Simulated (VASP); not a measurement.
A run of VASP 6.6.1 is set up as follows.

Contents of INCAR:

```
SYSTEM = NaH
PREC = Accurate
ENCUT = 500
EDIFF = 1E-6
ISMEAR = 0
SIGMA = 0.01
LREAL = .False.
LASPH = .True.
NELM = 120
ALGO = Normal
ISIF = 2
LWAVE = .False.
LCHARG = .False.
GGA = CA
NBANDS = 16
GGA_COMPAT = .False.
```

KPOINTS

```
Automatic mesh
0
Gamma
  3 3 2
  0 0 0
```

Contents of POSCAR:

```
NaH
1.0
    3.9532815480      0.0000000000      0.0000000000
   -1.9766407740      3.4236422489      0.0000000000
    0.0000000000      0.0000000000      4.8282923038
Na H
2 2
Direct
    0.3333333333      0.6666666667     -0.0624996820
    0.6666666667      0.3333333333      0.4375003180
    0.3333333333      0.6666666667      0.4374996820
    0.6666666667      0.3333333333      0.9374996820
```

Potentials or basis: VASP PAW LDA potentials, release 64 (Na_pv, H).

The run is started by

```sh
$ cat potpaw_LDA.64/Na_pv/POTCAR potpaw_LDA.64/H/POTCAR > POTCAR
$ mpirun -np 1 vasp_std > vasp.out
```

**Question.** Estimate the pressure.

**Answer.** -1.4 GPa.

**Question.** Estimate the band gap on the k mesh.

**Answer.** 3.00 eV (least direct gap 3.95 eV).

Stress tensor (GPa, compression positive):
```
-1.32  0.00  0.00
 0.00 -1.32  0.00
 0.00  0.00 -1.52
```

Caveat: the k points lie up to 0.65 Å⁻¹ apart; the structure was generated, so it needn't be the stable form of NaH. A k mesh can miss the band edges.

Time and hardware: the LDA single point behind this (4 atoms in its input) needed 9.6 s of wall time on one MPI rank of Intel Xeon 8259CL. The host was shared with other jobs.
